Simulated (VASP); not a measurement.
Input of a VASP 6.6.1 run:

The input INCAR:

```
SYSTEM = Te2Mo
ALGO = Normal
DIPOL = 0.5 0.5 0.500
EDIFF = 1E-6
ENCUT = 400
GGA = PE
GGA_COMPAT = .False.
IDIPOL = 3
ISIF = 2
ISMEAR = 0
IVDW = 12
LASPH = .True.
LCHARG = .False.
LDIPOL = .True.
LREAL = .False.
LWAVE = .False.
NBANDS = 20
NELM = 120
NELMDL = -8
PREC = Accurate
SIGMA = 0.02
```

Contents of KPOINTS:

```
k-points
0
Gamma
  9 9 1
  0 0 0
```

File POSCAR:

```
Te2Mo
1.0
    3.5750000000      0.0000000000      0.0000000000
   -1.7875000000      3.0960408185      0.0000000000
    0.0000000000      0.0000000000     32.0000000000
Mo Te
1 2
Direct
    0.0000000000      0.0000000000      0.5000000000
    0.3333333333      0.6666666667      0.5582500000
    0.3333333333      0.6666666667      0.4417500000
```

Potentials or basis: VASP PAW PBE potentials, release 64 (Mo_sv, Te).

Launch:

```console
$ cat potpaw_PBE.64/Mo_sv/POTCAR potpaw_PBE.64/Te/POTCAR > POTCAR
$ mpirun -np 1 vasp_std > vasp.out
```

Q: Predict the band gap on the k mesh.

A: 1.09 eV.

Q: Estimate the largest force.

A: 0.892 eV/Å.

Q: Estimate the dispersion energy per atom.

A: -0.381 eV.

Forces in eV/Å, atoms in the order of the input:
```
Mo   0.000  0.000  0.000
Te   0.000  0.000 -0.892
Te   0.000  0.000  0.892
```

Caveat: spin-orbit coupling is left out, which moves the levels of the heavy elements.

The PBE+D3(BJ) single point behind this (3 atoms in its input) took 3.9 min of wall time on one MPI rank of Intel Xeon 8259CL. The host was shared with other jobs, which can slow a run.
